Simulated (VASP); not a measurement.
Set up this calculation in VASP 6.6.1, as the native input.

```yaml
Task: single point
Functional: r2SCAN
Potentials_or_basis: VASP PAW PBE potentials, release 64 (Si)
Cutoff: 550 eV
k_mesh: 10 × 10 × 10
Occupations: gaussian, width 0.05 eV
Spin: no spin polarisation
Dipole_correction: no
Further_INCAR_settings: ALGO = Normal; EDIFF = 1e-06; NBANDS = 11
```

Crystal: Si.

```xyz
2
Lattice="0.0000 2.4982 2.6069 2.4982 0.0000 2.6069 2.4982 2.4982 0.0000" Properties=species:S:1:pos:R:3 pbc="T T T"
Si    2.4982    2.4982    2.6069
Si    3.7473    3.7473    3.9103
```

This cell differs from its parent crystal: strain -0.080 along x and y, -0.040 along z.

One way to write it, as run:

POSCAR

```
Si
1.0
    0.0000000000      2.4982324000      2.6068512000
    2.4982324000      0.0000000000      2.6068512000
    2.4982324000      2.4982324000      0.0000000000
Si
2
Direct
    0.5000000000      0.5000000000      0.5000000000
    0.7500000000      0.7500000000      0.7500000000
```

INCAR.step1

```
SYSTEM = Si
PREC     = Accurate       ! precision mode
ENCUT    = 550            ! plane-wave cutoff, eV
ISMEAR   = 0              ! smearing method
SIGMA    = 0.05           ! smearing width, eV
LREAL    = .False.        ! projectors in reciprocal space
LASPH    = .True.         ! aspherical terms in the spheres
NELM     = 120            ! most SCF steps
NBANDS   = 11             ! bands
GGA      = PE             ! functional
ALGO     = Normal         ! electronic algorithm
EDIFF    = 1E-5           ! SCF threshold, eV
LWAVE    = .True.         ! write WAVECAR
LCHARG   = .False.        ! write CHGCAR
GGA_COMPAT= .False.
```

INCAR.step2

```
SYSTEM = Si
PREC     = Accurate       ! precision mode
ENCUT    = 550            ! plane-wave cutoff, eV
EDIFF    = 1E-6           ! SCF threshold, eV
ISMEAR   = 0              ! smearing method
SIGMA    = 0.05           ! smearing width, eV
LREAL    = .False.        ! projectors in reciprocal space
LASPH    = .True.         ! aspherical terms in the spheres
NELM     = 120            ! most SCF steps
ALGO     = Normal         ! electronic algorithm
ISIF     = 2              ! what is computed and relaxed
LWAVE    = .False.        ! write WAVECAR
LCHARG   = .False.        ! write CHGCAR
METAGGA  = R2SCAN         ! meta-GGA
LMIXTAU  = .True.       
NBANDS   = 11             ! bands
ISTART   = 1            
GGA_COMPAT= .False.
```

KPOINTS

```
Automatic mesh
0
Gamma
  10 10 10
  0 0 0
```

Potentials or basis: VASP PAW PBE potentials, release 64 (Si).

The run is started by

```bash
$ cat potpaw_PBE.64/Si/POTCAR > POTCAR
$ cp INCAR.step1 INCAR
$ mpirun -np 1 vasp_std > vasp.out
$ cp INCAR.step2 INCAR
$ mpirun -np 1 vasp_std > vasp.out
```

It gave:

```yaml
Pressure: 31.8 GPa
Band_gap_on_the_k_mesh: 0.10 eV (least direct gap 2.66 eV)
```

Caveat: the cell differs from its parent crystal (strain -0.080 along x and y, -0.040 along z); the cell stands under pressure; the PAW data sets were made with another functional, which shifts forces and pressure a little.

It took 2.4 min on 1 thread of Intel Xeon 8481C (shared host), peak memory 0.17 GiB.
